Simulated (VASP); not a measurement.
A run of VASP 6.6.1:

The input INCAR:

```
PREC = Accurate ; ENCUT = 500
EDIFF = 1E-6 ; ISMEAR = -1
SIGMA = 0.05 ; LREAL = False
LASPH = True ; NELM = 200
ALGO = Normal ; ISIF = 2
LWAVE = False ; LCHARG = True
GGA = PS ; LELF = True
LVHAR = True ; NBANDS = 15
GGA_COMPAT = False ; LMAXMIX = 6
```

Contents of KPOINTS:

```
regular mesh
0
Gamma
  9 9 9
```

POSCAR

```
LaAs
1.0
    4.3215878727      0.0000000000      0.0000000000
    2.1607939364      3.7426048824      0.0000000000
    2.1607939364      1.2475349608      3.5285617222
La As
1 1
Direct
    0.5000000000      0.5000000000      0.5000000000
    0.0000000000      0.0000000000      0.0000000000
```

Potentials or basis: VASP PAW PBE potentials, release 64 (La, As).

Run with:

```console
$ cat potpaw_PBE.64/La/POTCAR potpaw_PBE.64/As/POTCAR > POTCAR
$ mpirun -np 1 vasp_std > vasp.out
```

Hardware: 1 thread of Intel Xeon 8481C, with other jobs on the host.

Problem. Estimate the wall time of this run.

Solution. Wall time 44 s on 1 thread of Intel Xeon 8481C, on a shared host, peak memory 0.2 GiB. Counts: scf iterations 15, k points 35.
